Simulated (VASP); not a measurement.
InSb (zinc blende type):

```
In Sb
1.0
     0.00000    3.32000    3.32000
     3.32000    0.00000    3.32000
     3.32000    3.32000    0.00000
In Sb
1 1
Cartesian
  0.0346 0.0346 0.0346
  1.6600 1.6600 1.6600
```

Base run:

| Quantity | Value |
| --- | --- |
| Program | VASP 6.6.1 |
| Functional | PBE0 |
| Potentials or basis | VASP PAW PBE potentials, release 64 (In_d, Sb) |
| Cutoff | 520 eV |
| k mesh | 4 × 4 × 4 |
| Occupations | fermi-dirac, width 0.05 eV |
| Spin | no spin polarisation |

Its results: band gap on the k mesh 0.56 eV; pressure -1.8 GPa; largest force 0.365 eV/Å.

The run is repeated on the same cell with these changes: functional from PBE0 to HSE06; further incar settings from ALGO = Normal; EDIFF = 1e-06; NBANDS = 16 to ALGO = Normal; EDIFF = 1e-07; NBANDS = 16. What comes out?

Band gap on the k mesh zero (filled and empty bands touch); pressure -1.6 GPa; largest force 0.371 eV/Å.

Caveats: some runs use coarse meshes; the PAW data sets were made with another functional, which shifts forces and pressure a little; spin-orbit coupling is left out, which moves the levels of the heavy elements.

Wall times with 2 atoms in the input: HSE06 single point, 35 min; PBE0 single point, 37 min. They ran on one MPI rank of Intel Xeon Platinum 8375C (Ice Lake). Launch command: `mpirun -np 1 vasp_std > vasp.out`. Each time covers all that its run computed. The hosts were shared, so the times are rough.
